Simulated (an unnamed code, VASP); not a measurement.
# Two plane-wave programs on Si2Ge3

Contents of INCAR:

```
SYSTEM = Si2Ge3
ALGO = Fast ; EDIFF = 1E-6
EDIFFG = -0.01 ; ENCUT = 600
GGA = PE ; IBRION = 2
ISIF = 3 ; ISMEAR = 0
KPAR = 4 ; LASPH = .True.
LCHARG = .False. ; LREAL = .False.
LWAVE = .False. ; NELM = 100
NSW = 100 ; PREC = Accurate
SIGMA = 0.1
```

The input KPOINTS:

```
k-points
0
Gamma
  12 12 4
  0 0 0
```

POSCAR

```
Si2Ge3
1.0
    3.7081924912      0.0000000000      0.0000000000
   -1.8540962456      3.2113888995      0.0000000000
    0.0000000000      0.0000000000     16.1580342396
Si Ge
4 6
Direct
    0.3333333333      0.6666666667      0.6473510037
    0.3333333333      0.6666666667      0.8526489963
    0.6666666667      0.3333333333      0.1473510037
    0.6666666667      0.3333333333      0.3526489963
    0.3333333333      0.6666666667      0.0612607556
    0.3333333333      0.6666666667      0.2500000000
    0.3333333333      0.6666666667      0.4387392444
    0.6666666667      0.3333333333      0.5612607556
    0.6666666667      0.3333333333      0.7500000000
    0.6666666667      0.3333333333      0.9387392444
```

Input for the unnamed code:

```yaml
crystal:
  lattice:
    - [3.7081924912, 0.0, 0.0]
    - [-1.8540962456, 3.2113888995, 0.0]
    - [0.0, 0.0, 16.1580342396]
  atoms:
    - { symbol: Si, position: [0.3333333333, 0.6666666667, 0.6473510037] }
    - { symbol: Si, position: [0.3333333333, 0.6666666667, 0.8526489963] }
    - { symbol: Si, position: [0.6666666667, 0.3333333333, 0.1473510037] }
    - { symbol: Si, position: [0.6666666667, 0.3333333333, 0.3526489963] }
    - { symbol: Ge, position: [0.3333333333, 0.6666666667, 0.0612607556] }
    - { symbol: Ge, position: [0.3333333333, 0.6666666667, 0.25] }
    - { symbol: Ge, position: [0.3333333333, 0.6666666667, 0.4387392444] }
    - { symbol: Ge, position: [0.6666666667, 0.3333333333, 0.5612607556] }
    - { symbol: Ge, position: [0.6666666667, 0.3333333333, 0.75] }
    - { symbol: Ge, position: [0.6666666667, 0.3333333333, 0.9387392444] }
basis:
  ecutwfc: 420
kpoints:
  mp_grid: { grid: [12, 12, 4] }
hamiltonian:
  xc: pbe
scf:
  occupations: { method: gaussian, width: 0.1 }
output:
  forces: true
  stress: true
  eigenvalues: true
relax:
  adjacent_minimum: "off"
  f_tol: 0.01
  max_steps: 80
  cell: { stress_tol: 0.05 }
```

Alike in both runs: task relaxation of cell and atoms; functional PBE; k mesh 12 × 12 × 4; occupations gaussian, width 0.1 eV; no spin polarisation.

```csv
,VASP,unnamed code
version,VASP 6.6.1,unnamed code
potentials or method,"VASP PAW PBE potentials, release 64 (Si, Ge_d)","scalar-relativistic, plane waves, PAW"
plane-wave cutoff (eV),600,420
valence electrons in the cell,100,100
```

```csv
,VASP,unnamed code,unnamed code less VASP
"gap on the k mesh at the Fermi level, each at its own relaxed structure (eV)",none,none,-
relaxed volume (Å³/atom),19.26,19.26,+0.004
relaxed length of the cell vector where the two differ most in proportion (Å),3.701,3.702,+0.0005
```

A gap of «none» marks a metal or a gap that the smearing closes.

Run times:

- unnamed code: 199 s of wall time on 1 thread of an Intel Xeon at 2.7 GHz, started by `dft run input.yaml --threads 1 --pin off --max-ram 2560MiB --backend cpu --events-out ev --progress --plain --runs-dir out`.

Each time is that of a single run on a shared host, so it is rough. The unnamed code's time covers its whole relaxation, of 5 steps. The unnamed code was a development build. These times show the scale of the cost.
